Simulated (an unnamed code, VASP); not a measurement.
**TaN in VASP and in the unnamed code**

```
N Ta
1.0
     5.76159    0.00000    0.00000
     0.00000    5.85703    0.00000
     0.00000    0.00000   24.02172
N Ta
12 12
Direct
  0.00000 0.75000 0.33303
  0.00000 0.25000 0.33303
  0.50000 0.75000 0.33303
  0.50000 0.25000 0.33303
  0.00000 0.50000 0.43861
  0.00000 0.00000 0.43861
  0.50000 0.50000 0.43861
  0.50000 0.00000 0.43861
  0.99898 0.25011 0.54564
  0.99899 0.74742 0.54551
  0.50008 0.25011 0.54598
  0.50223 0.75088 0.54579
  0.25000 0.00000 0.36822
  0.25000 0.50000 0.36822
  0.75000 0.00000 0.36822
  0.75000 0.50000 0.36822
  0.25049 0.74980 0.47484
  0.24974 0.25009 0.47504
  0.74986 0.75020 0.47531
  0.75001 0.24981 0.47514
  0.24928 0.50050 0.57874
  0.24918 0.99842 0.58028
  0.74888 0.49624 0.58188
  0.75575 0.00299 0.58324
```

Alike in both runs: task single point; functional PBE; dispersion D3(BJ); k mesh 3 × 3 × 1; occupations gaussian, width 0.1 eV; no spin polarisation.

```csv
,VASP,unnamed code
version,VASP 6.6.1,unnamed code
potentials or method,"VASP PAW PBE potentials, release 64 (N, Ta_pv)","scalar-relativistic, plane waves, PAW"
plane-wave cutoff (eV),520,420
valence electrons in the cell,192,216
```

|  | VASP | unnamed code | unnamed code less VASP |
| --- | --- | --- | --- |
| gap on the k mesh at the Fermi level (eV) | none | none | - |
| rms of the force components (eV/Å) | 1.059 | 1.066 | +0.0065 |
| work function, face that differs most (eV) | 6.30 | 6.29 | -0.006 |

A gap of «none» marks a metal or a gap that the smearing closes. VASP's potentials hold 192 valence electrons a cell and the unnamed code's 216, so a difference there can come from the potentials and not from the codes.

The k mesh is coarse, so the values compare programs but aren't converged. Neither program's run includes spin-orbit coupling.

Run times:

|  | VASP | unnamed code |
| --- | --- | --- |
| wall time | not given | 27 s |
| run on | 1 core | 4 threads |
| processor | Intel Xeon 8259CL | Arm Neoverse V2 |
| launch command | `mpirun -np 1 vasp_std > vasp.out` | `dft run input.yaml --threads 4 --pin off --max-ram 10240MiB --backend cpu --events-out ev --progress --plain --runs-dir out` |

Each time is that of a single run on a shared host, so it is rough. A time includes anything else that the run computed. The unnamed code was a development build.
